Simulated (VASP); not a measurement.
# Co in VASP: notebook, part 2 of 2

VASP 6.6.1. The steps go on from the part before.

### 3 Single point, PBEsol, collinear spin, antiferromagnetic start

This run uses another cell than the first one, of 10.36 Å³/atom.

Contents of INCAR:

```
PREC = Accurate
ENCUT = 520
EDIFF = 1E-6
ISMEAR = -1
SIGMA = 0.1
LREAL = False
LASPH = True
NELM = 150
ALGO = Normal
ISIF = 2
LWAVE = False
LCHARG = False
ISPIN = 2
MAGMOM = 2.5 -2.5
LORBIT = 11
LMAXMIX = 4
GGA = PS
NBANDS = 20
```

Contents of KPOINTS:

```
Automatic mesh
0
Gamma
  14 14 8
```

Contents of POSCAR:

```
Co
1.0
    2.4549846690     -0.0000002849      0.0000000000
   -1.2274920878      2.1260792317      0.0000000000
    0.0000000000      0.0000000000      3.9706890599
Co
2
Direct
    0.6666666667      0.3333333333      0.2500343429
    0.3333333333      0.6666666667      0.7499656571
```

Potentials or basis: VASP PAW PBE potentials, release 64 (Co).

On the command line:

```
$ cat potpaw_PBE.64/Co/POTCAR > POTCAR
$ mpirun -np 1 vasp_std > vasp.out
```

Run time: 2.7 min. Hardware: 1 thread of Intel Xeon Platinum 8375C at 2.90GHz (Ice Lake), shared host; peak memory 0.21 GiB.

It converged, with:

* Free energy: -15.1821 eV
* Pressure: -11.6 GPa
* Band gap on the k mesh: zero (filled and empty bands overlap)
* Net moment: 0.00 μB per cell
* Valence electrons inside the program's atomic spheres: Co 8.36

Forces on the atoms (eV/Å):
```
Co   0.000  0.000 -0.002
Co   0.000  0.000  0.002
```

Stress tensor (GPa, compression positive):
```
-11.13   0.00   0.00
  0.00 -11.13   0.00
  0.00   0.00 -12.55
```

Levels at points of the mesh, in eV from the Fermi level:
Spin up:
```
           k point  band 6  band 7  band 8  band 9  band 10  band 11  band 12  band 13
(0.00, 0.00, 0.00)   -1.52   -1.52   -1.12   -1.12    -0.12     0.12     0.12     7.22
(0.50, 0.00, 0.00)   -1.87   -1.49    0.27    0.38     0.44     1.98     4.00    10.25
(0.00, 0.00, 0.50)   -1.95   -1.95   -1.95   -0.23    -0.23    -0.23    -0.23    15.74
(0.50, 0.00, 0.50)   -0.99   -0.35   -0.35    0.37     0.37     1.91     1.91     8.10
```
Spin down:
| k point | band 5 | band 6 | band 7 | band 8 | band 9 | band 10 | band 11 | band 12 | band 13 | band 14 |
| --- | --- | --- | --- | --- | --- | --- | --- | --- | --- | --- |
| (0.00, 0.00, 0.00) | -1.88 | -1.52 | -1.52 | -1.12 | -1.12 | -0.12 | 0.12 | 0.12 | 7.22 | 22.28 |
| (0.50, 0.00, 0.00) | -2.06 | -1.87 | -1.49 | 0.27 | 0.38 | 0.44 | 1.98 | 4.00 | 10.25 | 10.94 |
| (0.00, 0.00, 0.50) | -1.95 | -1.95 | -1.95 | -1.95 | -0.23 | -0.23 | -0.23 | -0.23 | 15.74 | 15.74 |
| (0.50, 0.00, 0.50) | -0.99 | -0.99 | -0.35 | -0.35 | 0.37 | 0.37 | 1.91 | 1.91 | 8.10 | 8.10 |

Caveat: the cell stands under tension; the moments typed at the start vanished in this run; the PAW data sets were made with another functional, which shifts forces and pressure a little.

### 4 Single point, BLYP+D3(BJ), collinear spin, antiferromagnetic start

This run uses another cell than the first one, of 10.57 Å³/atom.

Contents of INCAR:

```
AGGAC = 1.0 ; AGGAX = 1.0
ALDAC = 0.0 ; ALDAX = 1.0
ALGO = Normal ; EDIFF = 1E-6
ENCUT = 520 ; GGA = B5
ISIF = 2 ; ISMEAR = -1
ISPIN = 2 ; IVDW = 12
LASPH = T ; LCHARG = F
LMAXMIX = 4 ; LORBIT = 11
LREAL = F ; LWAVE = F
MAGMOM = 2.5 -2.5 ; NBANDS = 20
NELM = 150 ; PREC = Accurate
SIGMA = 0.1 ; VDW_A1 = 0.4298
VDW_A2 = 4.2359 ; VDW_S6 = 1.0
VDW_S8 = 2.6996
```

Contents of KPOINTS:

```
k-points
0
Gamma
  14 14 8
```

Contents of POSCAR:

```
Co
1.0
    2.4718495094     -0.0000002869      0.0000000000
   -1.2359245063      2.1406846130      0.0000000000
    0.0000000000      0.0000000000      3.9961208553
Co
2
Direct
    0.6666666667      0.3333333333      0.2500070797
    0.3333333333      0.6666666667      0.7499929203
```

On the command line:

```
$ cat potpaw_PBE.64/Co/POTCAR > POTCAR
$ mpirun -np 1 vasp_std > vasp.out
```

Wall time 3 min (1 thread of Intel Xeon Platinum 8375C at 2.90GHz (Ice Lake), shared host); peak memory 0.22 GiB.

Results (log left out):

```yaml
Free_energy: -13.7195 eV
Pressure: -10.2 GPa
Band_gap_on_the_k_mesh: zero (filled and empty bands overlap)
Net_moment: 0.00 μB per cell
Valence_electrons_inside_the_program's_atomic_spheres: Co 8.35
Dispersion_energy_per_atom: -0.979 eV
```

Stress tensor (GPa, compression positive):
```
 -9.77   0.00   0.00
  0.00  -9.77   0.00
  0.00   0.00 -10.96
```

Levels at points of the mesh, in eV from the Fermi level:
Spin up:
```tsv
k point	band 5	band 6	band 7	band 8	band 9	band 10	band 11	band 12	band 13	band 14
(0.00, 0.00, 0.00)	-1.82	-1.48	-1.48	-1.10	-1.10	0.11	0.11	0.21	7.15	22.53
(0.50, 0.00, 0.00)	-2.00	-1.79	-1.43	0.26	0.36	0.42	2.05	4.02	10.29	10.88
(0.00, 0.00, 0.50)	-1.90	-1.90	-1.90	-1.90	-0.23	-0.23	-0.23	-0.23	15.75	15.75
(0.50, 0.00, 0.50)	-0.97	-0.96	-0.27	-0.27	0.36	0.36	2.07	2.07	8.03	8.03
```
Spin down:
```csv
k point,band 6,band 7,band 8,band 9,band 10,band 11,band 12,band 13
"(0.00, 0.00, 0.00)",-1.48,-1.48,-1.10,-1.10,0.11,0.11,0.21,7.15
"(0.50, 0.00, 0.00)",-1.79,-1.43,0.26,0.36,0.42,2.05,4.02,10.29
"(0.00, 0.00, 0.50)",-1.90,-1.90,-1.90,-0.23,-0.23,-0.23,-0.23,15.75
"(0.50, 0.00, 0.50)",-0.96,-0.27,-0.27,0.36,0.36,2.07,2.07,8.03
```

Caveat: the cell stands under tension; the moments typed at the start vanished in this run; the PAW data sets were made with another functional, which shifts forces and pressure a little.

### 5 Relaxation of cell and atoms, BLYP+D3(BJ), collinear spin, antiferromagnetic start

This run uses another cell than the first one, of 10.89 Å³/atom.

Contents of INCAR:

```
AGGAC = 1.0
AGGAX = 1.0
ALDAC = 0.0
ALDAX = 1.0
ALGO = Normal
EDIFF = 1E-7
EDIFFG = -0.01
ENCUT = 600
GGA = B5
IBRION = 2
ISIF = 3
ISMEAR = -1
ISPIN = 2
IVDW = 12
LASPH = True
LCHARG = False
LMAXMIX = 4
LORBIT = 11
LREAL = False
LWAVE = False
MAGMOM = 2.5 -2.5
NELM = 150
NSW = 80
PREC = Accurate
SIGMA = 0.1
VDW_A1 = 0.4298
VDW_A2 = 4.2359
VDW_S6 = 1.0
VDW_S8 = 2.6996
```

KPOINTS is that of step 4.

Contents of POSCAR:

```
Co
1.0
    2.4873650000      0.0000000000      0.0000000000
   -1.2436820000      2.1541210000      0.0000000000
    0.0000000000      0.0000000000      4.0632900000
Co
2
Direct
    0.6666666667      0.3333333333      0.2598610000
    0.3333333333      0.6666666667      0.7401390000
```

Potentials or basis: VASP PAW PBE potentials, release 64 (Co).

On the command line:

```
$ cat potpaw_PBE.64/Co/POTCAR > POTCAR
$ mpirun -np 1 vasp_std > vasp.out
```

OUTCAR:

```text
EDIFF = 1E-7
   EDIFFG = -0.01
   ENCUT = 600
   GGA = B5
   IBRION = 2
   ISIF = 3
   ISMEAR = -1
   ISPIN = 2
   IVDW = 12
   LASPH = True
   LORBIT = 11
   LREAL = False
   NELM = 150
   NSW = 80
   PREC = Accurate
 IVDW          = 12

 ion  position               nearest neighbor table
   1  0.667  0.333  0.260-   2 2.42   2 2.42   2 2.42   2 2.55   2 2.55   2 2.55
   2  0.333  0.667  0.740-   1 2.42   1 2.42   1 2.42   1 2.55   1 2.55   1 2.55

  LATTYP: Found a hexagonal cell.
 ALAT       =     2.4873650000
 C/A-ratio  =     1.6335720733

  Lattice vectors:

 A1 = (   2.4873650000,   0.0000000000,   0.0000000000)
 A2 = (  -1.2436820000,   2.1541210000,   0.0000000000)
 A3 = (   0.0000000000,   0.0000000000,   4.0632900000)

Analysis of symmetry for initial positions (statically):
=====================================================================
 Subroutine PRICEL returns:
[... 871 lines left out ...]
      4       8.4855      1.00000
      5       9.3807      1.00000
      6       9.5101      1.00000
      7      10.5001      1.00000
      8      11.6403      0.70724
      9      11.8189      0.28813
     10      11.8764      0.18550
     11      16.4862      0.00000
     12      17.4311      0.00000
     13      19.0778      0.00000

 [... further k-points ...]

 spin component 2

 k-point     1 :       0.0000    0.0000    0.0000
  band No.  band energies     occupation
      1       2.6189      1.00000
      2       6.7572      1.00000
      3       9.7549      1.00000
      4       9.7765      1.00000
      5       9.7765      1.00000
      6      10.1522      1.00000
      7      10.1522      1.00000
      8      10.5365      0.99999
      9      10.5365      0.99999
     10      11.8379      0.25081
     11      11.8379      0.25081
     12      11.9221      0.12610
     13      19.2930      0.00000
[... 401 lines left out ...]
  FREE ENERGIE OF THE ION-ELECTRON SYSTEM (eV)
  ---------------------------------------------------
  free  energy   TOTEN  =       -13.7508236059 eV

  energy  without entropy=      -13.5752638355  energy(sigma->0) =      -13.66304372

 reached required accuracy - stopping structural energy minimisation

 total charge

# of ion       s       p       d       tot
------------------------------------------
    1        0.508   0.558   7.375   8.440
    2        0.508   0.558   7.375   8.440
--------------------------------------------------
tot          1.016   1.115  14.749  16.880

 magnetization (x)

# of ion       s       p       d       tot
------------------------------------------
    1       -0.000  -0.000   0.000   0.000
    2        0.000   0.000  -0.000  -0.000
--------------------------------------------------
tot          0.000   0.000   0.000   0.000
```

It took 8 min on 1 thread of Intel Xeon Platinum 8375C at 2.90GHz (Ice Lake), shared host; peak memory 0.24 GiB.

Results:

| Property | Result |
| --- | --- |
| Free energy | -13.7508 eV |
| Relaxed volume | 10.12 Å³/atom |
| Relaxed cell | a = 2.439 Å, b = 2.439 Å, c = 3.930 Å, α = 90.00°, β = 90.00°, γ = 120.00° |
| Space group after relaxing (to 0.1 Å) | P6_3/mmc (No. 194) |
| Energy gained by relaxing | 53.8 meV/atom |
| Ionic steps | 8 |
| Pressure after relaxing | 0.0 GPa |
| Band gap on the k mesh | zero (filled and empty bands overlap) |
| Net moment | 0.00 μB per cell |
| Valence electrons inside the program's atomic spheres | Co 8.44 |
| Dispersion energy per atom | -1.025 eV |

Stress tensor (GPa, compression positive):
```
 0.03  0.00  0.00
 0.00  0.03  0.00
 0.00  0.00 -0.06
```

The path:
```tsv
step	energy change (eV)	largest force (eV/Å)	pressure (GPa)	volume (Å³)
1	0.0000	0.6006	-14.44	21.77
2	-0.0102	0.3218	22.81	18.82
3	-0.0928	0.5467	1.68	20.15
4	-0.1073	0.0445	0.85	20.18
5	-0.1074	0.0102	0.87	20.18
6	-0.1074	0.0093	-1.00	20.32
7	-0.1076	0.0003	-0.06	20.25
8	-0.1076	0.0007	0.00	20.24
```

Final structure:
```xyz
2
Lattice="2.4390 0.0000 0.0000 -1.2195 2.1122 0.0000 0.0000 0.0000 3.9298" Properties=species:S:1:pos:R:3 pbc="T T T"
Co    1.2195    0.7041    0.9825
Co    0.0000    1.4081    2.9473
```

Caveat: the dispersion term is far too large for a dense solid, which distorts pressure and volume; the moments typed at the start vanished in this run; the PAW data sets were made with another functional, which shifts forces and pressure a little.
